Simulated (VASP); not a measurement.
Input of a VASP 6.6.1 run:

The input POSCAR:

```
K2LiAlF6
1.0
    0.0000000000      3.9210000000      3.9210000000
    3.9210000000      0.0000000000      3.9210000000
    3.9210000000      3.9210000000      0.0000000000
K Li Al F
2 1 1 6
Direct
    0.2500000000      0.2500000000      0.2500000000
    0.7500000000      0.7500000000      0.7500000000
    0.5000000000      0.5000000000      0.5000000000
    0.0000000000      0.0000000000      0.0000000000
    0.7689000000      0.2311000000      0.2311000000
    0.2311000000      0.7689000000      0.2311000000
    0.2311000000      0.7689000000      0.7689000000
    0.7689000000      0.2311000000      0.7689000000
    0.2311000000      0.2311000000      0.7689000000
    0.7689000000      0.7689000000      0.2311000000
```

Contents of INCAR.step1:

```
PREC = Accurate
ENCUT = 830
ISMEAR = 0
SIGMA = 0.01
LREAL = F
LASPH = T
NELM = 120
NBANDS = 44
GGA = PE
ALGO = Normal
EDIFF = 1E-5
LWAVE = T
LCHARG = F
GGA_COMPAT = F
```

Contents of INCAR.step2:

```
PREC = Accurate
ENCUT = 830
EDIFF = 1E-6
ISMEAR = 0
SIGMA = 0.01
LREAL = F
LASPH = T
NELM = 120
ALGO = Normal
ISIF = 2
LWAVE = F
LCHARG = F
METAGGA = R2SCAN
LMIXTAU = T
NBANDS = 44
ISTART = 1
GGA_COMPAT = F
```

The input KPOINTS:

```
regular mesh
0
Gamma
  2 2 2
```

Potentials or basis: VASP PAW PBE potentials, release 64 (K_sv, Li_sv, Al, F).

Launch:

```bash
$ cat potpaw_PBE.64/K_sv/POTCAR potpaw_PBE.64/Li_sv/POTCAR potpaw_PBE.64/Al/POTCAR potpaw_PBE.64/F/POTCAR > POTCAR
$ cp INCAR.step1 INCAR
$ mpirun -np 1 vasp_std > vasp.out
$ cp INCAR.step2 INCAR
$ mpirun -np 1 vasp_std > vasp.out
```

(1) Predict the largest force.

(2) Estimate the pressure.

Answers

(1) 0.231 eV/Å.

(2) 0.1 GPa.

Caveat: the k points lie up to 0.69 Å⁻¹ apart; the PAW data sets were made with another functional, which shifts forces and pressure a little.

Time and hardware: the r2SCAN single point behind this (10 atoms in its input) took 6.3 min on one MPI rank of Intel Xeon 8481C. The host was shared, so the time is rough.
